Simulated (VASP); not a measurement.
Write the native input for VASP 6.6.1 that does the following.

```yaml
Task: relaxation of the atoms
Functional: PBE
Potentials_or_basis: VASP PAW PBE potentials, release 64 (Al)
Cutoff: 520 eV
k_mesh: 5 × 5 × 1
Occupations: gaussian, width 0.1 eV
Spin: no spin polarisation
Dipole_correction: yes
Atoms_held_fixed_from_0: "[0, 1, 2, 3, 4, 5, 6, 7, 8, 9, 10, 11]"
Further_INCAR_settings: ALGO = Normal; EDIFF = 1e-06; IBRION = 2; EDIFFG = -0.025; NSW = 36
Atoms_held_along_some_axes_from_0: atom 12 along a and b
```

The structure of Al lies in POSCAR:

```
Al
1.0
    5.7135165838      0.0000000000      0.0000000000
    0.0000000000      5.7135165838      0.0000000000
    0.0000000000      0.0000000000     19.6746954281
Al
13
Selective dynamics
Direct
    0.2500000000      0.2500000000      0.2033068321  F F F
    0.2500000000      0.7500000000      0.2033068321  F F F
    0.7500000000      0.2500000000      0.2033068321  F F F
    0.7500000000      0.7500000000      0.2033068321  F F F
    0.0000000000      0.0000000000      0.3092728605  F F F
    0.0000000000      0.5000000000      0.3092728605  F F F
    0.5000000000      0.0000000000      0.3092728605  F F F
    0.5000000000      0.5000000000      0.3092728605  F F F
    0.2500000000      0.2500000000      0.4154928577  F F F
    0.2500000000      0.7500000000      0.4154928577  F F F
    0.7500000000      0.2500000000      0.4154928577  F F F
    0.7500000000      0.7500000000      0.4154928577  F F F
    0.4166666667      0.4166666667      0.5284268644  F F T
```

One way to write it, as run:

INCAR

```
SYSTEM = Al
PREC     = Accurate       ! precision mode
ENCUT    = 520            ! plane-wave cutoff, eV
EDIFF    = 1E-6           ! SCF threshold, eV
ISMEAR   = 0              ! smearing method
SIGMA    = 0.1            ! smearing width, eV
LREAL    = .False.        ! projectors in reciprocal space
LASPH    = .True.         ! aspherical terms in the spheres
NELM     = 60             ! most SCF steps
ALGO     = Normal         ! electronic algorithm
ISIF     = 2              ! what is computed and relaxed
LWAVE    = .False.        ! write WAVECAR
LCHARG   = .False.        ! write CHGCAR
LDIPOL   = .True.       
IDIPOL   = 3            
DIPOL    = 0.5 0.5 0.326
GGA      = PE             ! functional
IBRION   = 2              ! ionic algorithm
NSW      = 36             ! ionic steps
EDIFFG   = -0.025         ! ionic threshold
```

KPOINTS

```
Automatic mesh
0
Gamma
  5 5 1
  0 0 0
```

Potentials or basis: VASP PAW PBE potentials, release 64 (Al).

Launch:

```console
$ cat potpaw_PBE.64/Al/POTCAR > POTCAR
$ mpirun -np 1 vasp_std > vasp.out
```

Results of the run:

```yaml
Band_gap_on_the_k_mesh: zero (an odd number of electrons rules out a gap without spin polarisation)
```

Caveat: the relaxation stopped at its first step, so nothing moved.

It took 3.6 min on 1 thread of Intel(R) Xeon(R) 6975P-C (Granite Rapids), on a shared host, peak memory 0.6 GiB.
